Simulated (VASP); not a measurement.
# BN in VASP: single point with HSE06

Aim: the single point of BN with HSE06.

All numbers are computed with VASP 6.6.1; they aren't measurements. Logs are shortened: lines on timing, memory, paths and dates and some standing lists are left out, and cuts for length are marked.

## Step 1: The cell of the first run

The cell holds a slab with vacuum, 32 atoms: a = 4.203 Å, b = 2.541 Å, c = 29.137 Å, α = 90.00°, β = 90.00°, γ = 90.00°.

## Step 2: Single point, HSE06

Input file POSCAR:

```
BN
1.0
    0.0000000000      0.0000000000      4.2032910000
    2.5409970000      0.0000000000      0.0000000000
    0.0000000000     29.1374970000      0.0000000000
B N
16 16
Direct
    0.9942030000      0.9981700000      0.2447250000
    0.9987720000      0.4981640000      0.3233830000
    0.0003450000      0.9981540000      0.3991960000
    0.0006890000      0.4981850000      0.4747250000
    0.0008700000      0.9981690000      0.5502350000
    0.0016470000      0.4981800000      0.6256620000
    0.0054510000      0.9981670000      0.7004400000
    0.0301690000      0.4981660000      0.7689150000
    0.5301730000      0.4981890000      0.2308180000
    0.5054560000      0.9981430000      0.2992900000
    0.5016700000      0.4981500000      0.3740670000
    0.5008830000      0.9981840000      0.4494950000
    0.5006750000      0.4981610000      0.5250050000
    0.5003120000      0.9981850000      0.6005320000
    0.4987630000      0.4981990000      0.6763460000
    0.4942090000      0.9981490000      0.7550040000
    0.3684800000      0.9981880000      0.2451940000
    0.3748400000      0.4981310000      0.3232190000
    0.3751980000      0.9981460000      0.3990270000
    0.3752150000      0.4981880000      0.4746190000
    0.3752360000      0.9981690000      0.5501280000
    0.3752760000      0.4981850000      0.6255440000
    0.3750810000      0.9982110000      0.7008360000
    0.3582540000      0.4981560000      0.7746940000
    0.8582430000      0.4981760000      0.2250360000
    0.8750880000      0.9981800000      0.2988930000
    0.8753090000      0.4981620000      0.3741840000
    0.8752510000      0.9981870000      0.4496020000
    0.8752060000      0.4981610000      0.5251110000
    0.8751590000      0.9981800000      0.6007040000
    0.8748220000      0.4981830000      0.6765090000
    0.8684810000      0.9981370000      0.7545370000
```

Input file INCAR.step1:

```
ALGO = Normal
EDIFF = 1E-5
ENCUT = 520
GGA = PE
ISIF = 2
ISMEAR = -1
LASPH = True
LCHARG = False
LREAL = Auto
LUSENCCL = False
LWAVE = True
NBANDS = 86
NELM = 60
PREC = Accurate
SIGMA = 0.05
```

Input file INCAR.step2:

```
ALGO = Normal
EDIFF = 1E-6
ENCUT = 520
GGA = PE
HFSCREEN = 0.2079
ISIF = 2
ISMEAR = -1
ISTART = 1
LASPH = True
LCHARG = False
LHFCALC = True
LREAL = Auto
LUSENCCL = False
LWAVE = False
NBANDS = 86
NELM = 60
PREC = Accurate
PRECFOCK = Fast
SIGMA = 0.05
```

Input file KPOINTS:

```
k-points
0
Gamma
  3 4 1
```

Potentials or basis: VASP PAW PBE potentials, release 64 (B, N).

On the command line:

```bash
$ cat potpaw_PBE.64/B/POTCAR potpaw_PBE.64/N/POTCAR > POTCAR
$ cp INCAR.step1 INCAR
$ mpirun -np 1 vasp_std > vasp.out
$ cp INCAR.step2 INCAR
$ mpirun -np 1 vasp_std > vasp.out
```

OUTCAR:

```text
EDIFF = 1E-6
   ENCUT = 520
   GGA = PE
   HFSCREEN = 0.2079
   ISIF = 2
   ISMEAR = -1
   ISTART = 1
   LASPH = True
   LHFCALC = True
   LREAL = Auto
   NELM = 60
   PREC = Accurate
   PRECFOCK = Fast

 ion  position               nearest neighbor table
   1  0.994  0.998  0.245-  25 1.51  25 1.51  17 1.57  26 1.66
   2  0.999  0.498  0.323-  26 1.55  26 1.55  27 1.57  18 1.58
   3  0.000  0.998  0.399-  27 1.56  27 1.56  28 1.56  19 1.58
   4  0.001  0.498  0.475-  28 1.56  28 1.56  29 1.56  20 1.57
   5  0.001  0.998  0.550-  29 1.56  29 1.56  30 1.56  21 1.57
   6  0.002  0.498  0.626-  30 1.56  30 1.56  22 1.57  31 1.57
   7  0.005  0.998  0.700-  31 1.55  31 1.55  23 1.55  32 1.68
   8  0.030  0.498  0.769-  24 1.39  32 1.50  32 1.50
   9  0.530  0.498  0.231-  25 1.39  17 1.50  17 1.50
  10  0.505  0.998  0.299-  18 1.55  18 1.55  26 1.55  17 1.68
  11  0.502  0.498  0.374-  19 1.56  19 1.56  27 1.57  18 1.57
  12  0.501  0.998  0.449-  20 1.56  20 1.56  19 1.56  28 1.57
  13  0.501  0.498  0.525-  21 1.56  21 1.56  20 1.56  29 1.57
  14  0.500  0.998  0.601-  22 1.56  22 1.56  21 1.56  30 1.58
  15  0.499  0.498  0.676-  23 1.55  23 1.55  22 1.57  31 1.58
  16  0.494  0.998  0.755-  24 1.51  24 1.51  32 1.57  23 1.66
  17  0.368  0.998  0.245-   9 1.50   9 1.50   1 1.57  10 1.68
  18  0.375  0.498  0.323-  10 1.55  10 1.55  11 1.57   2 1.58
  19  0.375  0.998  0.399-  11 1.56  11 1.56  12 1.56   3 1.58
  20  0.375  0.498  0.475-  12 1.56  12 1.56  13 1.56   4 1.57
  21  0.375  0.998  0.550-  13 1.56  13 1.56  14 1.56   5 1.57
  22  0.375  0.498  0.626-  14 1.56  14 1.56  15 1.57   6 1.57
  23  0.375  0.998  0.701-  15 1.55  15 1.55   7 1.55  16 1.66
  24  0.358  0.498  0.775-   8 1.39  16 1.51  16 1.51
  25  0.858  0.498  0.225-   9 1.39   1 1.51   1 1.51
  26  0.875  0.998  0.299-   2 1.55   2 1.55  10 1.55   1 1.66
  27  0.875  0.498  0.374-   3 1.56   3 1.56   2 1.57  11 1.57
  28  0.875  0.998  0.450-   4 1.56   4 1.56   3 1.56  12 1.57
  29  0.875  0.498  0.525-   5 1.56   5 1.56   4 1.56  13 1.57
  30  0.875  0.998  0.601-   6 1.56   6 1.56   5 1.56  14 1.58
  31  0.875  0.498  0.677-   7 1.55   7 1.55   6 1.57  15 1.58
  32  0.868  0.998  0.755-   8 1.50   8 1.50  16 1.57   7 1.68

  LATTYP: Found a simple orthorhombic cell.
 ALAT       =     2.5409970000
 B/A-ratio  =     1.6541896744
 C/A-ratio  =    11.4669545064

  Lattice vectors:

 A1 = (  -2.5409970000,   0.0000000000,   0.0000000000)
 A2 = (   0.0000000000,   0.0000000000,   4.2032910000)
 A3 = (   0.0000000000,  29.1374970000,   0.0000000000)

Analysis of symmetry for initial positions (statically):
=====================================================================
[... 181 lines left out ...]
   ISMEAR =    -1;   SIGMA  =   0.05  broadening in eV -4-tet -1-fermi 0-gaus
   EFERMI_NEDOS =   21; number of points for ismear=-14 and -15
   IALGO  =     38    algorithm
   IMIX   =      1    mixing-type and parameters
     AMIX     =   0.40;   BMIX     =  1.00
     AMIX_MAG =   1.60;   BMIX_MAG =  1.00
  volume/ion in A,a.u.               =       9.73        65.63
  Fermi-wavevector in a.u.,A,eV,Ry     =   1.217483  2.300709 20.167434  1.482265
  Thomas-Fermi vector in A             =   2.352802
   LORBIT       =      0    0 simple, 1 ext, 2 COOP (PROOUT), +10 PAW based schemes
   GGA     = PE    functional components
   LHFCALC =     T    Hartree Fock is set to
   PRECFOCK=fast      Normal, Fast or Accurate (Low or Medium for compatibility)
   ENCUT4O =  -1.0   cutoff for four orbital integrals eV
   NKREDX  =     1    reduce k-point grid by
   NKREDY  =     1    reduce k-point grid by
   NKREDZ  =     1    reduce k-point grid by
   AEXX    =    0.2500 exact exchange contribution
   HFSCREEN=    0.2079 screening length (either q_TF or 0.3 A-1)
   HFSCREENC=   0.2079 screening length for correlation (either q_TF or 0.3 A-1)
   ENCUTFOCK=  -1.0 apply spherical cutoff to Coloumb kernel
   IVDW    =     0    specifies the selected vdW correction
   LEPSILON=     F    determine dielectric tensor
   LRPA    =     F    only Hartree local field effects (RPA)
 non-spin polarized calculation
  energy-cutoff  :      520.00
  volume of cell :      311.20
 maximum number of plane-waves:      8403
  NGX = 20; NGY = 12; NGZ =140

 number of electron     127.9999996 magnetization

 Free energy of the ion-electron system (eV)
  ---------------------------------------------------
  ext. energy  EPLUGINS =         0.00000000
  ---------------------------------------------------
  free energy    TOTEN  =      -321.54671435 eV

  energy without entropy =     -321.54671435  energy(sigma->0) =     -321.54671435

 E-fermi :   2.2318     XC(G=0):  -6.8868

 val. band max:        1.1180909690   @ k =   0.0000   0.0000   0.0000
 cond. band min:       6.4663753036   @ k =   0.3333   0.5000   0.0000
 fundamental gap:      5.3482843346
 Fermi energy:         2.2318019940

 k-point     1 :       0.0000    0.0000    0.0000
  band No.  band energies     occupation
      1     -21.0641      2.00000
      2     -20.7948      2.00000
      3     -20.3815      2.00000
      4     -19.8378      2.00000
      5     -19.1751      2.00000
      6     -18.4050      2.00000
[... 542 lines left out ...]
     75      10.8168      0.00000
     76      11.3149      0.00000
 [bands above 76 left out]

------------------------ aborting loop because EDIFF is reached ----------------------------------------

  FORCE on cell =-STRESS in cart. coord.  units (eV):
  Direction    XX          YY          ZZ          XY          YZ          ZX
  --------------------------------------------------------------------------------------
  -------------------------------------------------------------------------------------
  Total       -1.5590150     -2.5952421     -3.4298463      0.0015774      0.0008771     -0.0002583
  in kB       -8.0262934    -13.3611121    -17.6579135      0.0081208      0.0045157     -0.0013299
  external PRESSURE =     -13.0151063 kB  Pullay stress =       0.0000000 kB

 VOLUME and BASIS-vectors are now :
 -----------------------------------------------------------------------------
  energy-cutoff  :      520.00
  volume of cell :      311.20
      direct lattice vectors                 reciprocal lattice vectors
     0.000000000  0.000000000  4.203291000     0.000000000  0.000000000  0.237908820
     2.540997000  0.000000000  0.000000000     0.393546313  0.000000000  0.000000000
     0.000000000 29.137497000  0.000000000     0.000000000  0.034320038  0.000000000

 POSITION                                       TOTAL-FORCE (eV/Angst)
 -----------------------------------------------------------------------------------
      2.53635      7.13067      4.17892         0.001613     -0.033566     -0.123510
      1.26583      9.42257      4.19813         0.000568     -0.036114     -0.057420
      2.53631     11.63157      0.00145         0.000461     -0.029176     -0.035048
      1.26589     13.83230      0.00290        -0.000702     -0.020113     -0.033832
      2.53634     16.03247      0.00366        -0.000321     -0.011516     -0.033647
      1.26587     18.23022      0.00692        -0.000348     -0.013864     -0.033030
[... 24 lines left out ...]
      1.26588     19.71178      3.67713        -0.000100      0.039643      0.056682
      2.53626     21.98532      3.65048         0.003140      0.034771      0.109210
 -----------------------------------------------------------------------------------
    total drift:                               -0.001749      0.001840      0.000992

  FREE ENERGIE OF THE ION-ELECTRON SYSTEM (eV)
  ---------------------------------------------------
  free  energy   TOTEN  =      -321.5467143451 eV

  energy  without entropy=     -321.5467143451  energy(sigma->0) =     -321.54671435
```

OUTCAR.step1:

```text
EDIFF = 1E-5
   ENCUT = 520
   GGA = PE
   ISIF = 2
[... 852 lines left out ...]
      2.53634     16.03247      0.00366        -0.000320     -0.012910     -0.016752
      1.26587     18.23022      0.00692        -0.000355     -0.013337     -0.018551
[... 24 lines left out ...]
      1.26588     19.71178      3.67713        -0.000155      0.028828      0.019806
      2.53626     21.98532      3.65048         0.003039      0.089973      0.014826
 -----------------------------------------------------------------------------------
    total drift:                               -0.001763      0.001866      0.001189

  FREE ENERGIE OF THE ION-ELECTRON SYSTEM (eV)
  ---------------------------------------------------
  free  energy   TOTEN  =      -275.7640364803 eV

  energy  without entropy=     -275.7640364802  energy(sigma->0) =     -275.76403648
```

It took 49 min on 1 × NVIDIA H100 80GB with 1 thread of AMD EPYC 7R13 (Zen 3), shared host; peak memory 1.4 GiB.

What came out:

| Item | Value |
| --- | --- |
| Free energy | -321.5467 eV |
| Largest force | 0.170 eV/Å |
| Band gap on the k mesh | 5.35 eV (least direct gap 6.39 eV) |

Forces in eV/Å, atoms in the order of the input:
```
B    0.002 -0.034 -0.124
B    0.001 -0.036 -0.057
B    0.000 -0.029 -0.035
B   -0.001 -0.020 -0.034
B    0.000 -0.012 -0.034
B    0.000 -0.014 -0.033
B    0.001 -0.068 -0.035
B   -0.002 -0.088  0.146
B   -0.001  0.086  0.145
B    0.000  0.066 -0.034
B    0.000  0.014 -0.032
B   -0.001  0.013 -0.033
B    0.000  0.020 -0.032
B    0.000  0.029 -0.034
B    0.000  0.035 -0.059
B    0.001  0.037 -0.124
N    0.000 -0.035  0.109
N    0.001 -0.036  0.056
N    0.000 -0.008  0.038
N    0.000 -0.015  0.034
N    0.000 -0.025  0.033
N    0.000 -0.031  0.034
N   -0.001 -0.067  0.037
N    0.000 -0.063 -0.139
N    0.000  0.062 -0.137
N   -0.002  0.067  0.037
N    0.000  0.032  0.033
N    0.000  0.024  0.034
N    0.000  0.014  0.035
N    0.000  0.006  0.040
N    0.000  0.040  0.057
N    0.003  0.035  0.109
```

Caveat: the k points lie up to 0.62 Å⁻¹ apart; there is no dipole correction, which matters where the two faces differ; the PAW data sets were made with another functional, which shifts forces and pressure a little.
